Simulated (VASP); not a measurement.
The system is BeNi.

```
Be Ni
1.0
     2.58700    0.00000    0.00000
     0.00000    2.58700    0.00000
     0.00000    0.00000    2.58700
Be Ni
1 1
Cartesian
  0.0000 0.0000 0.0000
  1.2935 1.2935 1.2935
```

Base run:

| Item | Value |
| --- | --- |
| Program | VASP 6.6.1 |
| Functional | LDA |
| Potentials or basis | VASP PAW LDA potentials, release 64 (Be, Ni) |
| Cutoff | 600 eV |
| k mesh | 11 × 11 × 11, shifted |
| Occupations | methfessel-paxton, width 0.02 eV |
| Spin | collinear spin, ferromagnetic start |
| Starting moments | [0.23, 1.38] μB |
| Fixed moment | 1.8 μB |

Its results: pressure 11.7 GPa; site moments Be +0.22; Ni +1.39 μB.

Problem. The run is repeated on the same cell with these changes: fixed moment from 1.8 μB to 1.3 μB; moments at the start from [0.23, 1.38] to [0.13, 1.08]. What comes out?

Solution. Pressure 3.5 GPa; site moments Be +0.13; Ni +1.06 μB.

Caveats: the cell stands under pressure; the total moment is fixed, so each spin has its own Fermi level and the state may be an excited one.

Timing: of two timed runs behind this (LDA single point; inputs of 2 atoms), the shorter took 37 s of wall time and the longer 48 s, on one MPI rank of Intel Xeon (Emerald Rapids) or Intel Xeon 8481C. Launch command: `mpirun -np 1 vasp_std > vasp.out`. The hosts were shared, so the times are rough.
